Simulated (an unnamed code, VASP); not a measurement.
# Two plane-wave programs on Ag

The input INCAR:

```
SYSTEM = Ag
ALGO = Normal ; DIPOL = 0.5 0.5 0.497
EDIFF = 1E-7 ; ENCUT = 520
GGA = PS ; IDIPOL = 3
ISIF = 2 ; ISMEAR = 0
LASPH = .True. ; LCHARG = .True.
LDIPOL = .True. ; LELF = .True.
LREAL = .False. ; LVACPOTAV = .True.
LVHAR = .True. ; LWAVE = .False.
NBANDS = 36 ; NELM = 80
PREC = Accurate ; SIGMA = 0.1
```

KPOINTS

```
k-points
0
Gamma
  21 21 1
  0 0 0
```

Contents of POSCAR:

```
Ag
1.0
    2.8893797300      0.0000000000      0.0000000000
   -1.4446898600      2.5022762500      0.0000000000
    0.0000000000      0.0000000000     26.4366746975
Ag
5
Direct
    0.6666666663      0.3333333326      0.3215230394
    0.3333333326      0.6666666663      0.4107615249
    0.0000000000      0.0000000000      0.4978181449
    0.6666666663      0.3333333326      0.5848717390
    0.3333333326      0.6666666663      0.6724610184
```

Input for the unnamed code:

```yaml
crystal:
  lattice:
    - [2.88937973, 0.0, 0.0]
    - [-1.44468986, 2.50227625, 0.0]
    - [0.0, 0.0, 26.4366746975]
  atoms:
    - { symbol: Ag, position: [0.6666666663, 0.3333333326, 0.3215230394] }
    - { symbol: Ag, position: [0.3333333326, 0.6666666663, 0.4107615249] }
    - { symbol: Ag, position: [0.0, 0.0, 0.4978181449] }
    - { symbol: Ag, position: [0.6666666663, 0.3333333326, 0.584871739] }
    - { symbol: Ag, position: [0.3333333326, 0.6666666663, 0.6724610184] }
basis:
  ecutwfc: 420.0
  fft_grid_basis: typed
kpoints:
  mp_grid: { grid: [21, 21, 1] }
hamiltonian:
  xc: pbesol
  pseudopotentials: { kind: paw }
scf:
  occupations: { method: gaussian, width: 0.1 }
output:
  forces: true
  eigenvalues: true
  band_densities:
    - { e_range: [-2.0, -1.0] }
    - { e_range: [-1.0, -0.5] }
    - { e_range: [-0.5, -0.25] }
    - { e_range: [-0.25, 0.0] }
    - { e_range: [0.0, 0.25] }
    - { e_range: [0.25, 0.5] }
    - { e_range: [0.5, 1.0] }
    - { e_range: [1.0, 1.5] }
  band_residual_tolerance: 1.0e-05
  write_potential: true
  elf: true
  write_density: true
  volumetric_format: npy
efield:
  axis: 3
  dipole_correction: true
  ramp_width: 0.04
checkpoint:
  read: start.run
  write: ck
  compress: false
  write_wavefunctions: false
  write_every: 100000
```

Alike in both runs: task single point; functional PBEsol; k mesh 21 × 21 × 1; occupations gaussian, width 0.1 eV; no spin polarisation.

|  | VASP | unnamed code |
| --- | --- | --- |
| version | VASP 6.6.1 | unnamed code |
| potentials or method | VASP PAW PBE potentials, release 64 (Ag) | scalar-relativistic, plane waves, PAW |
| plane-wave cutoff (eV) | 520 | 420 |
| valence electrons in the cell | 55 | 95 |

|  | VASP | unnamed code | unnamed code less VASP |
| --- | --- | --- | --- |
| gap on the k mesh at the Fermi level (eV) | none | none | - |
| rms of the force components (eV/Å) | 0.073 | 0.072 | -0.0003 |
| work function, face that differs most (eV) | 4.62 | 4.62 | +0.005 |

VASP's potentials were made for PBE, not for PBEsol. Atom by atom the forces differ by 0.002 eV/Å (rms over components). A gap of «none» marks a metal or a gap that the smearing closes. VASP's potentials hold 55 valence electrons a cell and the unnamed code's 95, so a difference there can come from the potentials and not from the codes. The unnamed code's warnings: published levels not confirmed, xc potential rough in thin density.

Time and hardware:

- unnamed code: 87 s of wall time on 1 thread of an Arm Neoverse V1, started by `dft run input.yaml --threads 1 --pin off --max-ram 2211MiB --backend cpu --events-out ev --progress --plain --runs-dir out`.

Each run was timed once on a shared host, so it is rough. A time includes anything else that the run computed. The unnamed code was a development build. These times show the scale of the cost.
